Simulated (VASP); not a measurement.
# Ge: single point with PBE

Crystal: Ge.

```xyz
8
Lattice="8.4550 0.0000 0.0000 0.0000 8.0409 0.0000 0.0000 0.0000 2.7626" Properties=species:S:1:pos:R:3 pbc="T T T"
Ge    0.9733    7.3684    2.0720
Ge    3.2542    3.3479    2.0720
Ge    5.2008    7.3684    0.6906
Ge    7.4817    3.3479    0.6907
Ge    0.9733    4.6930    2.0720
Ge    3.2542    0.6725    2.0720
Ge    5.2008    4.6930    0.6907
Ge    7.4817    0.6725    0.6906
```

The cell was generated, and may not be a known phase.

* Program: VASP 6.6.1
* Task: single point
* Functional: PBE
* Potentials or basis: VASP PAW PBE potentials, release 64 (Ge_d)
* Cutoff: 520 eV
* k mesh: 2 × 4 × 6
* Occupations: gaussian, width 0.1 eV
* Spin: no spin polarisation

- Pressure: 0.1 GPa
- Largest force: 0.007 eV/Å
- Band gap on the k mesh: zero (bands 56 and 57 overlap by 2.54 eV)

Forces in eV/Å, atoms in the order of the input:
```
Ge  -0.001  0.007  0.000
Ge   0.001  0.007  0.000
Ge  -0.001  0.007  0.000
Ge   0.001  0.007  0.000
Ge  -0.001 -0.007  0.000
Ge   0.001 -0.007  0.000
Ge  -0.001 -0.007  0.000
Ge   0.001 -0.007  0.000
```

Stress tensor (GPa, compression positive):
```
-0.07  0.00  0.00
 0.00  0.25  0.00
 0.00  0.00  0.14
```

Levels at points of the mesh, in eV from the Fermi level:
| k point | band 54 | band 55 | band 56 | band 57 | band 58 | band 59 |
| --- | --- | --- | --- | --- | --- | --- |
| (0.00, 0.00, 0.00) | -1.24 | -0.29 | 0.22 | 1.09 | 1.53 | 1.84 |
| (0.50, 0.00, 0.00) | -1.61 | 1.00 | 1.00 | 1.91 | 1.91 | 2.17 |
| (0.00, 0.50, 0.00) | -1.88 | -1.27 | -1.27 | 1.74 | 1.74 | 3.39 |
| (0.50, 0.50, 0.00) | -0.74 | -0.74 | -0.74 | 2.65 | 2.65 | 2.65 |
| (0.00, 0.00, 0.50) | -3.33 | -1.09 | -1.09 | -0.27 | -0.27 | 0.51 |
| (0.50, 0.00, 0.50) | -2.01 | -1.66 | -1.66 | -1.14 | -1.14 | 0.10 |
| (0.00, 0.50, 0.50) | -2.44 | -2.44 | -2.44 | 0.39 | 0.39 | 0.39 |
| (0.50, 0.50, 0.50) | -2.72 | -2.72 | -2.72 | -0.02 | -0.02 | -0.02 |

Run time: 4.3 min on 1 thread of Intel(R) Xeon(R) Processor (Emerald Rapids), on a shared host, peak memory 0.39 GiB.

Caveat: the k points lie up to 0.38 Å⁻¹ apart, too coarse for converged energies and pressures of a metal.
